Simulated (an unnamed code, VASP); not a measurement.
**BN: VASP beside the unnamed code**

```xyz
2
Lattice="0.0000 1.7900 1.7900 1.7900 0.0000 1.7900 1.7900 1.7900 0.0000" Properties=species:S:1:pos:R:3 pbc="T T T"
B     0.0000    0.0000    0.0000
N     2.6850    2.6850    2.6850
```

Alike in both runs: functional LDA; k mesh 12 × 12 × 12; occupations gaussian, width 0.02 eV; no spin polarisation.

The unnamed code relaxed the structure, and its values are those at the end. VASP's run is a single point on that final structure, the one shown.

|  | VASP | unnamed code |
| --- | --- | --- |
| version | VASP 6.6.1 | unnamed code |
| potentials or method | VASP PAW LDA potentials, release 64 (B_h, N_h) | scalar-relativistic, plane waves, PAW |
| plane-wave cutoff (eV) | 1330 | 520 |
| valence electrons in the cell | 8 | 8 |

```tsv
	VASP	unnamed code	unnamed code less VASP
gap on the k mesh at the Fermi level (eV)	4.38	4.39	+0.008
least direct gap on the mesh (eV)	8.82	8.83	+0.003
pressure (GPa)	0.9	0.0	-0.89
```

The unnamed code warns that its potentials were made for another functional, while VASP's fit it. LDA's correlation is that of Perdew and Zunger in VASP and of Perdew and Wang (1992) in the unnamed code.

How long it took:

- unnamed code: 8.1 s of wall time on 1 thread of an Arm Neoverse N1, started by `dft run input.yaml --threads 1 --pin off --max-ram 2048MiB --backend cpu --events-out ev --progress --plain --runs-dir out`.

Each run was timed once on a host shared with other jobs, which can slow it. The unnamed code's time covers its whole relaxation, of 4 steps. The unnamed code was a development build.
